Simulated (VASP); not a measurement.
# MgCdTe2 (an interface model) in VASP: notebook

MgCdTe2 (an interface model) is run at these levels: PBEsol, PBEsol+D3(BJ), PBEsol+D4; tasks: single point.

Everything below comes from runs of VASP 6.6.1. Logs are shortened: lines on timing, memory, paths and dates and some standing lists are left out, and cuts for length are marked.

## Step 1: The cell of the first run

The cell holds layers of an interface, 4 atoms: a = 4.589 Å, b = 4.589 Å, c = 6.445 Å, α = 90.00°, β = 90.00°, γ = 90.00°.

## Step 2: Single point, PBEsol

Input file INCAR:

```
  PREC = Accurate
  ENCUT = 520
  EDIFF = 1E-6
  ISMEAR = -1
  SIGMA = 0.05
  LREAL = False
  LASPH = True
  NELM = 120
  ALGO = Normal
  ISIF = 2
  LWAVE = False
  LCHARG = True
  GGA = PS
  LELF = True
  LVHAR = True
  NBANDS = 21
  GGA_COMPAT = False
```

Input file KPOINTS:

```
regular mesh
0
Gamma
  4 4 2
```

Input file POSCAR:

```
MgCdTe2
1.0
    3.2446380000      3.2446380000      0.0000000000
   -3.2446380000      3.2446380000      0.0000000000
    0.0000000000      0.0000000000      6.4451180000
Cd Te Mg
1 2 1
Direct
    0.9984320000      0.0078490000      0.0033460000
    0.4995040000      0.0006020000      0.2543270000
    0.9939950000      0.5021950000      0.7555290000
    0.4965990000      0.4962140000      0.5016010000
```

Potentials or basis: VASP PAW PBE potentials, release 64 (Cd, Te, Mg).

The run is started by

```console
$ cat potpaw_PBE.64/Cd/POTCAR potpaw_PBE.64/Te/POTCAR potpaw_PBE.64/Mg/POTCAR > POTCAR
$ mpirun -np 1 vasp_std > vasp.out
```

OUTCAR:

```text
PREC = Accurate
   ENCUT = 520
   EDIFF = 1E-6
   ISMEAR = -1
   LREAL = False
   LASPH = True
   NELM = 120
   ISIF = 2
   GGA = PS

 ion  position               nearest neighbor table
   1  0.998  0.008  0.003-   3 2.77   2 2.80   2 2.81   3 2.82
   2  0.500  0.001  0.254-   4 2.78   1 2.80   4 2.81   1 2.81
   3  0.994  0.502  0.756-   1 2.77   4 2.81   1 2.82   4 2.83
   4  0.497  0.496  0.502-   2 2.78   3 2.81   2 2.81   3 2.83

  LATTYP: Found a simple tetragonal cell.
 ALAT       =     4.5886110646
 C/A-ratio  =     1.4045901710

  Lattice vectors:

 A1 = (   3.2446380000,   3.2446380000,   0.0000000000)
 A2 = (  -3.2446380000,   3.2446380000,   0.0000000000)
 A3 = (   0.0000000000,   0.0000000000,   6.4451180000)

Analysis of symmetry for initial positions (statically):
=====================================================================
 Subroutine PRICEL returns:
 Original cell was already a primitive cell.

 Routine SETGRP: Setting up the symmetry group for a
 simple tetragonal supercell.

 Subroutine GETGRP returns: Found  1 space group operations
 (whereof  1 operations were pure point group operations)
 out of a pool of 16 trial point group operations.

The static configuration has the point symmetry C_1 .

Analysis of symmetry for dynamics (positions and initial velocities):
=====================================================================
 Subroutine PRICEL returns:
 Original cell was already a primitive cell.

 Routine SETGRP: Setting up the symmetry group for a
 simple tetragonal supercell.

 Subroutine GETGRP returns: Found  1 space group operations
 (whereof  1 operations were pure point group operations)
 out of a pool of 16 trial point group operations.

The dynamic configuration has the point symmetry C_1 .

 Subroutine INISYM returns: Found  1 space group operations
 (whereof  1 operations are pure point group operations),
 and found     1 'primitive' translations

----------------------------------------------------------------------------------------

                                     Primitive cell

  volume of cell :     135.7042

  direct lattice vectors                    reciprocal lattice vectors
     3.244638000  3.244638000  0.000000000     0.154100396  0.154100396  0.000000000
    -3.244638000  3.244638000  0.000000000    -0.154100396  0.154100396  0.000000000
     0.000000000  0.000000000  6.445118000     0.000000000  0.000000000  0.155156197

  length of vectors
     4.588611065  4.588611065  6.445118000     0.217930870  0.217930870  0.155156197

  position of ions in fractional coordinates (direct lattice)
     0.998432000  0.007849000  0.003346000
     0.499504000  0.000602000  0.254327000
     0.993995000  0.502195000  0.755529000
     0.496599000  0.496214000  0.501601000

  ion indices of the primitive-cell ions
   primitive index   ion index
                 1           1
                 2           2
                 3           3
                 4           4

----------------------------------------------------------------------------------------

 KPOINTS: regular mesh

Automatic generation of k-mesh.
 Grid dimensions read from file:
 generate k-points for:    4    4    2

 Generating k-lattice:

  Cartesian coordinates                     Fractional coordinates (reciprocal lattice)
     0.038525099  0.038525099  0.000000000     0.250000000  0.000000000  0.000000000
    -0.038525099  0.038525099  0.000000000     0.000000000  0.250000000  0.000000000
     0.000000000  0.000000000  0.077578099     0.000000000  0.000000000  0.500000000

  Length of vectors
     0.054482717  0.054482717  0.077578099

  Shift w.r.t. Gamma in fractional coordinates (k-lattice)
     0.000000000  0.000000000  0.000000000

 Subroutine IBZKPT returns following result:
 ===========================================

 Found     20 irreducible k-points:

 Following reciprocal coordinates:
            Coordinates               Weight
  0.000000  0.000000  0.000000      1.000000
  0.250000  0.000000  0.000000      2.000000
  0.000000  0.250000  0.000000      2.000000
  0.500000  0.000000  0.000000      1.000000
  0.000000  0.500000  0.000000      1.000000
  0.250000  0.250000  0.000000      2.000000
[... 12 lines left out ...]
 -0.250000  0.500000  0.500000      2.000000
  0.500000  0.500000  0.500000      1.000000
   k-points           NKPTS =     20   k-points in BZ     NKDIM =     20   number of bands    NBANDS=     21
   number of dos      NEDOS =    301   number of ions     NIONS =      4
   total plane-waves  NPLWV =  62208
   dimension x,y,z NGX =    36 NGY =   36 NGZ =   48
   dimension x,y,z NGXF=    72 NGYF=   72 NGZF=   96
   ions per type =               1   2   1
   NGX,Y,Z   is equivalent  to a cutoff of  13.04, 13.04, 12.38 a.u.
   NGXF,Y,Z  is equivalent  to a cutoff of  26.09, 26.09, 24.76 a.u.
 SYSTEM =  unknown system
   PREC   = accura    normal or accurate (medium, high low for compatibility)
   ISTART =      0    job   : 0-new  1-cont  2-samecut
   ICHARG =      2    charge: 1-file 2-atom 10-const
   ISPIN  =      1    spin polarized calculation?
   LNONCOLLINEAR =      F non collinear calculations
   LSORBIT =      F    spin-orbit coupling
   LASPH  =      T    aspherical Exc in radial PAW
   ENCUT  =  520.0 eV  38.22 Ry    6.18 a.u.   8.53  8.53 11.98*2*pi/ulx,y,z
   NELM   =    120;   NELMIN=  2; NELMDL= -5     # of ELM steps
   EDIFF  = 0.1E-05   stopping-criterion for ELM
   LREAL  =      F    real-space projection
   EDIFFG = 0.1E-04   stopping-criterion for IOM
   NSW    =      0    number of steps for IOM
   IBRION =     -1    ionic relax: 0-MD 1-quasi-New 2-CG
   NFREE  =      0    steps in history (QN), initial steepest desc. (CG)
   ISIF   =      2    stress and relaxation
   ISYM   =      2    0-nonsym 1-usesym 2-fastsym
   POTIM  = 0.5000    time-step for ionic-motion
   TEBEG  =    0.0;   TEEND  =   0.0 temperature during run
   PSTRESS=    0.0 pullay stress
   NELECT =      26.0000    total number of electrons
   NUPDOWN=      -1.0000    fix difference up-down
   EMIN   =  10.00;   EMAX   =-10.00  energy-range for DOS
   EFERMI =   0.00;   METHOD = LEGACY
   ISMEAR =    -1;   SIGMA  =   0.05  broadening in eV -4-tet -1-fermi 0-gaus
   EFERMI_NEDOS =   21; number of points for ismear=-14 and -15
   IALGO  =     38    algorithm
   IMIX   =      4    mixing-type and parameters
     AMIX     =   0.40;   BMIX     =  1.00
     AMIX_MAG =   1.60;   BMIX_MAG =  1.00
  volume/ion in A,a.u.               =      33.93       228.94
  Fermi-wavevector in a.u.,A,eV,Ry     =   0.943774  1.783475 12.118845  0.890710
  Thomas-Fermi vector in A             =   2.071514
   LORBIT       =      0    0 simple, 1 ext, 2 COOP (PROOUT), +10 PAW based schemes
   GGA     = PS    functional components
   LHFCALC =     F    Hartree Fock is set to
   AEXX    =    0.0000 exact exchange contribution
   IVDW    =     0    specifies the selected vdW correction
   LEPSILON=     F    determine dielectric tensor
   LRPA    =     F    only Hartree local field effects (RPA)
 non-spin polarized calculation
  energy-cutoff  :      520.00
  volume of cell :      135.70
 maximum number of plane-waves:      3680
 NGX is ok and might be reduce to    36
   NGX = 17   NGY = 17   NGZ = 23

 number of electron      26.0000001 magnetization

 Free energy of the ion-electron system (eV)
  ---------------------------------------------------
  ext. energy  EPLUGINS =         0.00000000
  ---------------------------------------------------
  free energy    TOTEN  =       -12.32509485 eV

  energy without entropy =      -12.32509472  energy(sigma->0) =      -12.32509479

 E-fermi :   2.7309     XC(G=0):  -8.3848

 val. band max:        2.0140003638   @ k =   0.0000   0.0000   0.0000
 cond. band min:       3.4056888187   @ k =   0.0000   0.0000   0.0000
 fundamental gap:      1.3916884549
 Fermi energy:         2.7309441770

 k-point     1 :       0.0000    0.0000    0.0000
  band No.  band energies     occupation
      1      -8.7181      2.00000
      2      -8.0949      2.00000
      3      -5.9113      2.00000
      4      -5.9031      2.00000
      5      -5.7789      2.00000
      6      -5.7020      2.00000
[... 13 lines left out ...]
     20       9.8960      0.00000
     21      10.7006      0.00000

 k-point     2 :       0.2500    0.0000    0.0000
  band No.  band energies     occupation
      1      -8.5552      2.00000
      2      -8.1086      2.00000
      3      -5.9073      2.00000
      4      -5.8595      2.00000
      5      -5.7505      2.00000
      6      -5.7185      2.00000
[... 13 lines left out ...]
     20       9.3633      0.00000
     21       9.4495      0.00000

 k-point     3 :       0.0000    0.2500    0.0000
  band No.  band energies     occupation
      1      -8.5535      2.00000
      2      -8.1073      2.00000
      3      -5.8990      2.00000
      4      -5.8653      2.00000
      5      -5.7525      2.00000
      6      -5.7189      2.00000
[... 13 lines left out ...]
     20       9.3222      0.00000
     21       9.4319      0.00000
[... 361 lines left out ...]
 k-point    19 :      -0.2500    0.5000    0.5000
  band No.  band energies     occupation
      1      -8.1772      2.00000
      2      -8.1626      2.00000
      3      -5.8654      2.00000
      4      -5.7604      2.00000
      5      -5.7412      2.00000
      6      -5.5950      2.00000
[... 13 lines left out ...]
     20       8.9553      0.00000
     21       9.3544      0.00000

 k-point    20 :       0.5000    0.5000    0.5000
  band No.  band energies     occupation
      1      -8.1003      2.00000
      2      -8.0926      2.00000
      3      -5.8224      2.00000
      4      -5.7838      2.00000
      5      -5.7246      2.00000
      6      -5.4718      2.00000
[... 13 lines left out ...]
     20       8.0568      0.00000
     21       8.4773      0.00000

------------------------ aborting loop because EDIFF is reached ----------------------------------------

  FORCE on cell =-STRESS in cart. coord.  units (eV):
  Direction    XX          YY          ZZ          XY          YZ          ZX
  --------------------------------------------------------------------------------------
  -------------------------------------------------------------------------------------
  Total        0.0641942      0.0641137     -0.0693881     -0.1759207     -0.0354743      0.0536815
  in kB        0.7579013      0.7569515     -0.8192234     -2.0769894     -0.4188230      0.6337853
  external PRESSURE =       0.2318765 kB  Pullay stress =       0.0000000 kB

 VOLUME and BASIS-vectors are now :
 -----------------------------------------------------------------------------
  energy-cutoff  :      520.00
  volume of cell :      135.70
      direct lattice vectors                 reciprocal lattice vectors
     3.244638000  3.244638000  0.000000000     0.154100396  0.154100396  0.000000000
    -3.244638000  3.244638000  0.000000000    -0.154100396  0.154100396  0.000000000
     0.000000000  0.000000000  6.445118000     0.000000000  0.000000000  0.155156197

 POSITION                                       TOTAL-FORCE (eV/Angst)
 -----------------------------------------------------------------------------------
      3.21408      3.26502      0.02157         0.094133     -0.058835      0.038223
      1.61876      1.62266      1.63917         0.027060     -0.086663      0.141235
      1.59571      4.85459      4.86947        -0.034631      0.120519     -0.281505
      0.00125      3.22132      3.23288        -0.086562      0.024978      0.102047
 -----------------------------------------------------------------------------------
    total drift:                               -0.000072     -0.000390      0.000218

  FREE ENERGIE OF THE ION-ELECTRON SYSTEM (eV)
  ---------------------------------------------------
  free  energy   TOTEN  =       -12.3250948523 eV

  energy  without entropy=      -12.3250947216  energy(sigma->0) =      -12.32509479
```

Run time: 55 s. Hardware: 1 thread of Intel Xeon 6975P-C, shared host; peak memory 0.27 GiB.

Results:

```yaml
Free_energy: -12.3251 eV
Pressure: 0.0 GPa
Largest_force: 0.308 eV/Å
Band_gap_on_the_k_mesh: 1.39 eV, direct
```

Forces on the atoms (eV/Å):
```
Cd   0.094 -0.059  0.038
Te   0.027 -0.087  0.141
Te  -0.035  0.121 -0.282
Mg  -0.087  0.025  0.102
```

Caveat: the k points lie up to 0.49 Å⁻¹ apart; the PAW data sets were made with another functional, which shifts forces and pressure a little; spin-orbit coupling is left out, which moves the levels of the heavy elements.

## Step 3: Single point, PBEsol+D3(BJ)

Input file INCAR:

```
  ALGO = Normal
  EDIFF = 1E-6
  ENCUT = 520
  GGA = PS
  GGA_COMPAT = F
  ISIF = 2
  ISMEAR = 0
  IVDW = 12
  LASPH = T
  LCHARG = T
  LELF = T
  LREAL = F
  LVHAR = T
  LWAVE = F
  NBANDS = 21
  NELM = 120
  PREC = Accurate
  SIGMA = 0.05
```

Input file KPOINTS:

```
k-points
0
Gamma
  4 4 2
```

POSCAR is that of step 2.

Potentials or basis: VASP PAW PBE potentials, release 64 (Cd, Te, Mg).

The run is started by

```console
$ cat potpaw_PBE.64/Cd/POTCAR potpaw_PBE.64/Te/POTCAR potpaw_PBE.64/Mg/POTCAR > POTCAR
$ mpirun -np 1 vasp_std > vasp.out
```

Run time: 54 s. Hardware: 1 thread of Intel Xeon 6975P-C, shared host; peak memory 0.28 GiB.

The run converged. Its results:

- Free energy: -13.5572 eV
- Pressure: -1.4 GPa
- Largest force: 0.310 eV/Å
- Band gap on the k mesh: 1.39 eV, direct
- Dispersion energy per atom: -0.308 eV

Forces on the atoms (eV/Å):
```
Cd   0.094 -0.059  0.038
Te   0.027 -0.087  0.143
Te  -0.034  0.121 -0.283
Mg  -0.087  0.025  0.102
```

Stress tensor (GPa, compression positive):
```
-1.39 -0.21  0.06
-0.21 -1.39 -0.04
 0.06 -0.04 -1.55
```

Levels at points of the mesh, in eV from the valence-band top:
| k point | band 9 | band 10 | band 11 | band 12 | band 13 | band 14 | band 15 | band 16 | band 17 | band 18 |
| --- | --- | --- | --- | --- | --- | --- | --- | --- | --- | --- |
| (0.00, 0.00, 0.00) | -1.60 | -1.57 | -0.03 | -0.03 | 0.00 | 1.39 | 2.60 | 3.05 | 4.95 | 4.96 |
| (0.50, 0.00, 0.00) | -2.78 | -1.97 | -1.77 | -0.77 | -0.60 | 3.35 | 3.88 | 5.34 | 5.44 | 5.59 |
| (0.00, 0.50, 0.00) | -2.85 | -1.96 | -1.78 | -0.70 | -0.60 | 3.37 | 3.93 | 5.30 | 5.47 | 5.62 |
| (0.50, 0.50, 0.00) | -3.26 | -1.56 | -1.56 | -1.55 | -1.52 | 2.54 | 2.57 | 2.61 | 3.49 | 8.95 |
| (0.00, 0.00, 0.50) | -1.90 | -1.14 | -1.10 | -0.72 | -0.71 | 3.12 | 3.47 | 3.61 | 3.77 | 6.50 |
| (0.50, 0.00, 0.50) | -3.58 | -0.75 | -0.67 | -0.55 | -0.49 | 1.98 | 2.85 | 5.06 | 5.12 | 5.40 |
| (0.00, 0.50, 0.50) | -3.62 | -0.71 | -0.68 | -0.54 | -0.52 | 1.99 | 2.87 | 5.05 | 5.18 | 5.38 |
| (0.50, 0.50, 0.50) | -3.03 | -2.26 | -2.02 | -1.87 | -1.87 | 4.49 | 4.52 | 4.64 | 5.23 | 5.83 |

Caveat: the k points lie up to 0.49 Å⁻¹ apart; the PAW data sets were made with another functional, which shifts forces and pressure a little; spin-orbit coupling is left out, which moves the levels of the heavy elements.

## Step 4: Single point, PBEsol+D4

Input file INCAR:

```
  PREC = Accurate
  ENCUT = 520
  EDIFF = 1E-6
  ISMEAR = -1
  SIGMA = 0.05
  LREAL = False
  LASPH = True
  NELM = 120
  ALGO = Normal
  ISIF = 2
  LWAVE = False
  LCHARG = False
  GGA = PS
  IVDW = 13
  NBANDS = 21
  GGA_COMPAT = False
```

Input file KPOINTS:

```
Automatic mesh
0
Gamma
  4 4 2
```

POSCAR is that of step 3.

Potentials or basis: VASP PAW PBE potentials, release 64 (Cd, Te, Mg).

The run is started by

```console
$ cat potpaw_PBE.64/Cd/POTCAR potpaw_PBE.64/Te/POTCAR potpaw_PBE.64/Mg/POTCAR > POTCAR
$ mpirun -np 1 vasp_std > vasp.out
```

OUTCAR:

```text
PREC = Accurate
   ENCUT = 520
   EDIFF = 1E-6
   ISMEAR = -1
   LREAL = False
   LASPH = True
   NELM = 120
   ISIF = 2
   GGA = PS
   IVDW = 13

 ion  position               nearest neighbor table
   1  0.998  0.008  0.003-   3 2.77   2 2.80   2 2.81   3 2.82
   2  0.500  0.001  0.254-   4 2.78   1 2.80   4 2.81   1 2.81
   3  0.994  0.502  0.756-   1 2.77   4 2.81   1 2.82   4 2.83
   4  0.497  0.496  0.502-   2 2.78   3 2.81   2 2.81   3 2.83

  LATTYP: Found a simple tetragonal cell.
 ALAT       =     4.5886110646
 C/A-ratio  =     1.4045901710
[... 674 lines left out ...]
  Direction    XX          YY          ZZ          XY          YZ          ZX
  --------------------------------------------------------------------------------------
  -------------------------------------------------------------------------------------
  Total      -0.64080    -0.64086    -0.77368    -0.17535    -0.03555     0.05347
  in kB      -7.56551    -7.56628    -9.13441    -2.07026    -0.41968     0.63127
  external pressure =       -8.09 kB  Pullay stress =        0.00 kB

 VOLUME and BASIS-vectors are now :
 -----------------------------------------------------------------------------
  energy-cutoff  :      520.00
  volume of cell :      135.70
      direct lattice vectors                 reciprocal lattice vectors
     3.244638000  3.244638000  0.000000000     0.154100396  0.154100396  0.000000000
    -3.244638000  3.244638000  0.000000000    -0.154100396  0.154100396  0.000000000
     0.000000000  0.000000000  6.445118000     0.000000000  0.000000000  0.155156197

 POSITION                                       TOTAL-FORCE (eV/Angst)
 -----------------------------------------------------------------------------------
      3.21408      3.26502      0.02157         0.094147     -0.058949      0.038138
      1.61876      1.62266      1.63917         0.026797     -0.086591      0.144365
      1.59571      4.85459      4.86947        -0.034461      0.120466     -0.284480
      0.00125      3.22132      3.23288        -0.086484      0.025073      0.101977
 -----------------------------------------------------------------------------------
    total drift:                               -0.000072     -0.000390      0.000218

  FREE ENERGIE OF THE ION-ELECTRON SYSTEM (eV)
  ---------------------------------------------------
  free  energy   TOTEN  =       -13.0556969703 eV

  energy  without entropy=      -13.0556968396  energy(sigma->0) =      -13.05569690
```

It took 48 s on 1 thread of Intel Xeon 6975P-C, shared host; peak memory 0.27 GiB.

Results:

```yaml
Free_energy: -13.0557 eV
Pressure: -0.8 GPa
Largest_force: 0.311 eV/Å
Band_gap_on_the_k_mesh: 1.39 eV, direct
Dispersion_energy_per_atom: -0.183 eV
```

Forces on the atoms (eV/Å):
```
Cd   0.094 -0.059  0.038
Te   0.027 -0.087  0.144
Te  -0.034  0.120 -0.284
Mg  -0.086  0.025  0.102
```

Stress tensor (GPa, compression positive):
```
-0.76 -0.21  0.06
-0.21 -0.76 -0.04
 0.06 -0.04 -0.91
```

Levels at points of the mesh, in eV from the valence-band top:
```csv
k point,band 11,band 12,band 13,band 14,band 15,band 16
"(0.00, 0.00, 0.00)",-0.03,-0.03,0.00,1.39,2.60,3.05
"(0.50, 0.00, 0.00)",-1.77,-0.77,-0.60,3.35,3.88,5.34
"(0.00, 0.50, 0.00)",-1.78,-0.70,-0.60,3.37,3.93,5.30
"(0.50, 0.50, 0.00)",-1.56,-1.55,-1.52,2.54,2.57,2.61
"(0.00, 0.00, 0.50)",-1.10,-0.72,-0.71,3.12,3.47,3.61
"(0.50, 0.00, 0.50)",-0.67,-0.55,-0.49,1.98,2.85,5.06
"(0.00, 0.50, 0.50)",-0.68,-0.54,-0.52,1.99,2.87,5.05
"(0.50, 0.50, 0.50)",-2.02,-1.87,-1.87,4.49,4.52,4.64
```

Caveat: the k points lie up to 0.49 Å⁻¹ apart; the PAW data sets were made with another functional, which shifts forces and pressure a little; spin-orbit coupling is left out, which moves the levels of the heavy elements.

## Step 5: The runs side by side

| level | smearing | gap on the mesh (eV) | pressure (GPa) | largest force (eV/Å) |
| --- | --- | --- | --- | --- |
| PBEsol | fermi-dirac 0.05 eV | 1.39 | 0.0 | 0.31 |
| PBEsol+D3(BJ) | gaussian 0.05 eV | 1.39 | -1.4 | 0.31 |
| PBEsol+D4 | fermi-dirac 0.05 eV | 1.39 | -0.8 | 0.31 |

Alike in all rows: task single point; potentials or basis VASP PAW PBE potentials, release 64 (Cd, Te, Mg); no spin polarisation; cell as given; k mesh 4 × 4 × 2; cutoff (eV) 520.

Caveats: all runs use coarse meshes; the PAW data sets were made with another functional, which shifts forces and pressure a little; spin-orbit coupling is left out, which moves the levels of the heavy elements.

Absolute energies hang on the potentials; compare differences alone.
